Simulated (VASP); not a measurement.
## CaO: single point with r2SCAN

Crystal: CaO.

```
Ca O
1.0
     0.00000    2.41552    2.41552
     2.41552    0.00000    2.41552
     2.41552    2.41552    0.00000
Ca O
1 1
Direct
  0.00000 0.00000 0.00000
  0.50000 0.50000 0.50000
```

```json
{
  "Program": "VASP 6.6.1",
  "Task": "single point",
  "Functional": "r2SCAN",
  "Potentials or basis": "VASP PAW PBE potentials, release 64 (Ca_sv, O)",
  "Cutoff": "660 eV",
  "k mesh": "8 × 8 × 8",
  "Occupations": "gaussian, width 0.02 eV",
  "Spin": "no spin polarisation",
  "Dipole correction": "no",
  "Further INCAR settings": "ALGO = Normal; EDIFF = 1e-06; NBANDS = 15"
}
```

The pressure is -1.7 GPa and the band gap on the k mesh is 4.19 eV (least direct gap 4.57 eV).

Levels at points of the mesh, in eV from the valence-band top:
| k point | band 6 | band 7 | band 8 | band 9 | band 10 | band 11 |
| --- | --- | --- | --- | --- | --- | --- |
| (0.00, 0.00, 0.00) | 0.00 | 0.00 | 0.00 | 5.30 | 6.82 | 6.82 |
| (0.50, 0.00, 0.00) | -2.57 | -1.17 | -1.17 | 7.62 | 8.96 | 8.96 |
| (0.50, 0.50, 0.00) | -1.30 | -0.38 | -0.38 | 4.19 | 8.65 | 9.54 |

It took 90 s on 1 thread of Intel(R) Xeon(R) Platinum 8375C CPU @ 2.90GHz (Ice Lake) (shared host), peak memory 0.18 GiB.

Caveat: the PAW data sets were made with another functional, which shifts forces and pressure a little. A k mesh can miss the band edges.
